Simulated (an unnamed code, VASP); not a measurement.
# One calculation of Au, two programs

```
CELL_PARAMETERS angstrom
2.73543 0.00000 0.00000
0.00000 4.88299 0.00000
0.00000 0.00000 4.65666
ATOMIC_POSITIONS crystal
Au 0.00000 0.33760 0.75000
Au 0.50000 0.16240 0.25000
Au 0.50000 0.83760 0.75000
Au 0.00000 0.66240 0.25000
```

Change from the starting cell: equal strain along all axes, cell held, atoms relaxed: -3.0 %.

Alike in both runs: functional PBEsol; k mesh 18 × 10 × 12; occupations gaussian, width 0.1 eV; no spin polarisation.

The unnamed code relaxed the structure, and its values are those at the end. VASP's run is a single point on that final structure, the one shown.

```csv
,VASP,unnamed code
version,VASP 6.6.1,unnamed code
potentials or method,"VASP PAW PBE potentials, release 64 (Au)","scalar-relativistic, plane waves, PAW"
plane-wave cutoff (eV),520,420
valence electrons in the cell,44,76
```

The unnamed code gave:

- gap on the k mesh at the Fermi level (eV): none
- pressure (GPa): 20.5

**Question.** What did VASP give for the same quantities?

**Answer.** gap on the k mesh at the Fermi level (eV): none; pressure (GPa): 20.1.

VASP's potentials were made for PBE, not for PBEsol. A gap of «none» marks a metal or a gap that the smearing closes. With one functional, cell and mesh, what is left measures potentials, basis and numerics. VASP's potentials hold 44 valence electrons a cell and the unnamed code's 76, so a difference there can come from the potentials and not from the codes. The unnamed code's warnings: stress scf threshold loose.

Neither program's run includes spin-orbit coupling.

Run times:

- unnamed code: 88 s of wall time on 1 thread of an Arm Neoverse V2, started by `dft run input.yaml --threads 1 --pin off --max-ram 2560MiB --backend cpu --events-out ev --progress --plain --runs-dir out`.

Each time is that of a single run on a shared host, so it is rough. The unnamed code's time covers its whole relaxation, of 2 steps. The unnamed code was a development build. These times show the scale of the cost.
